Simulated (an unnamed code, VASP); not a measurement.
## CoSi2: VASP beside the unnamed code

Contents of INCAR:

```
SYSTEM = CoSi2
PREC     = Accurate       ! precision mode
ENCUT    = 600            ! plane-wave cutoff, eV
EDIFF    = 1E-6           ! SCF threshold, eV
ISMEAR   = 0              ! smearing method
SIGMA    = 0.1            ! smearing width, eV
LREAL    = .False.        ! projectors in reciprocal space
LASPH    = .True.         ! aspherical terms in the spheres
NELM     = 120            ! most SCF steps
ALGO     = Normal         ! electronic algorithm
ISIF     = 2              ! what is computed and relaxed
LWAVE    = .False.        ! write WAVECAR
LCHARG   = .False.        ! write CHGCAR
GGA      = PS             ! functional
NBANDS   = 16             ! bands
GGA_COMPAT= .False.
```

The input KPOINTS:

```
Automatic mesh
0
Gamma
  6 6 6
  0 0 0
```

The input POSCAR:

```
CoSi2
1.0
    0.0000000000      2.6780000000      2.6780000000
    2.6780000000      0.0000000000      2.6780000000
    2.6780000000      2.6780000000      0.0000000000
Co Si
1 2
Direct
    0.0000000000      0.0000000000      0.0000000000
    0.2500000000      0.2500000000      0.2500000000
    0.7500000000      0.7500000000      0.7500000000
```

Input for the unnamed code:

```yaml
crystal:
  lattice:
    - [0.0, 2.678, 2.678]
    - [2.678, 0.0, 2.678]
    - [2.678, 2.678, 0.0]
  atoms:
    - { symbol: Co, position: [0.0, 0.0, 0.0] }
    - { symbol: Si, position: [0.25, 0.25, 0.25] }
    - { symbol: Si, position: [0.75, 0.75, 0.75] }
basis:
  ecutwfc: 420
kpoints:
  mp_grid: { grid: [6, 6, 6] }
hamiltonian:
  xc: pbesol
scf:
  occupations: { method: gaussian, width: 0.1 }
output:
  forces: true
  stress: true
  eigenvalues: true
```

Alike in both runs: task single point; functional PBEsol; k mesh 6 × 6 × 6; occupations gaussian, width 0.1 eV; no spin polarisation.

```csv
,VASP,unnamed code
version,VASP 6.6.1,unnamed code
potentials or method,"VASP PAW PBE potentials, release 64 (Co, Si)","scalar-relativistic, plane waves, PAW"
plane-wave cutoff (eV),600,420
valence electrons in the cell,17,25
```

```csv
,VASP,unnamed code,unnamed code less VASP
gap on the k mesh at the Fermi level (eV),none,none,-
pressure (GPa),-4.5,-4.5,-0.01
```

VASP's potentials were made for PBE, not for PBEsol. A gap of «none» marks a metal or a gap that the smearing closes. The functional is the same, so the differences come from potentials, cutoffs and numerics. VASP's potentials hold 17 valence electrons a cell and the unnamed code's 25, so a difference there can come from the potentials and not from the codes.

Cost of the runs:

- unnamed code: 0.42 s of wall time on 2 threads of an AMD EPYC 9R45 (Zen 5), started by `dft run input.yaml --threads 2 --pin off --max-ram 5120MiB --backend cpu --events-out ev --progress --plain --runs-dir out`.

Each time is that of a single run on a host shared with other jobs, which can slow it. A run may also have computed things that aren't shown. The unnamed code was a development build. These times show the scale of the cost.
